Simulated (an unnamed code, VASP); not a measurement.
Two plane-wave programs on In3Sb

```
In Sb
1.0
     4.83696    0.00000    0.00000
     0.00000    4.83696    0.00000
     0.00000    0.00000    4.83696
In Sb
3 1
Direct
  0.50000 0.50000 0.00000
  0.50000 0.00000 0.50000
  0.00000 0.50000 0.50000
  0.00000 0.00000 0.00000
```

Alike in both runs: task single point; functional PBEsol; k mesh 10 × 10 × 10; occupations fermi-dirac, width 0.1 eV; no spin polarisation.

```csv
,VASP,unnamed code
version,VASP 6.6.1,unnamed code
potentials or method,"VASP PAW PBE potentials, release 64 (In_d, Sb)","scalar-relativistic, plane waves, PAW"
plane-wave cutoff (eV),520,420
valence electrons in the cell,44,54
```

|  | VASP | unnamed code | unnamed code less VASP |
| --- | --- | --- | --- |
| gap on the k mesh at the Fermi level (eV) | none | none | - |
| pressure (GPa) | -2.7 | -2.7 | +0.03 |

VASP's potentials were made for PBE, not for PBEsol. A gap of «none» marks a metal or a gap that the smearing closes. VASP's potentials hold 44 valence electrons a cell and the unnamed code's 54, so a difference there can come from the potentials and not from the codes.

Neither program's run includes spin-orbit coupling.

Time and hardware:

|  | VASP | unnamed code |
| --- | --- | --- |
| wall time | not given | 14 s |
| run on | 1 core | 1 thread |
| processor | Intel Xeon 6975P-C (Granite Rapids) | Intel Xeon at 2.7 GHz |
| launch command | `mpirun -np 1 vasp_std > vasp.out` | `dft run input.yaml --threads 1 --pin off --max-ram 2560MiB --backend cpu --events-out ev --progress --plain --runs-dir out` |

Each run was timed once on a shared host, so it is rough. A run may also have computed things that aren't shown. The unnamed code was a development build. These times show the scale of the cost.
